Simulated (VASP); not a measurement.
**Mn: single point with BLYP**

Mn:

```
CELL_PARAMETERS angstrom
2.51654 0.00000 0.00000
-1.25827 2.17938 0.00000
0.00000 0.00000 4.05260
ATOMIC_POSITIONS crystal
Mn 0.33333 0.66667 0.25000
Mn 0.66667 0.33333 0.75000
```

```yaml
Program: VASP 6.6.1
Task: single point
Functional: BLYP
Potentials_or_basis: VASP PAW PBE potentials, release 64 (Mn_pv)
Cutoff: 520 eV
k_mesh: 16 × 16 × 9
Occupations: fermi-dirac, width 0.1 eV
Spin: no spin polarisation
```

* Pressure: 0.1 GPa
* Band gap on the k mesh: zero (band 13 reaches 11.30 eV, above the bottom of band 14 at 9.43 eV)

Stress tensor (GPa, compression positive):
```
0.13 0.00 0.00
0.00 0.13 0.00
0.00 0.00 0.02
```

Levels at points of the mesh, in eV from the Fermi level:
| k point | band 10 | band 11 | band 12 | band 13 | band 14 | band 15 | band 16 | band 17 |
| --- | --- | --- | --- | --- | --- | --- | --- | --- |
| (0.00, 0.00, 0.00) | -0.92 | -0.91 | -0.48 | -0.48 | 0.00 | 0.00 | 1.02 | 1.51 |
| (0.50, 0.00, 0.00) | -1.19 | -1.14 | -0.85 | -0.39 | 1.68 | 1.86 | 1.89 | 3.49 |

Wall time 72 s on 1 thread of AMD EPYC 7R13 Processor (Zen 3), with other jobs on the host, peak memory 0.14 GiB.

Caveat: the PAW data sets were made with another functional, which shifts forces and pressure a little; the run has no spin polarisation. Spin polarisation is off, so any magnetic state and its effect on volume and gap are missing.
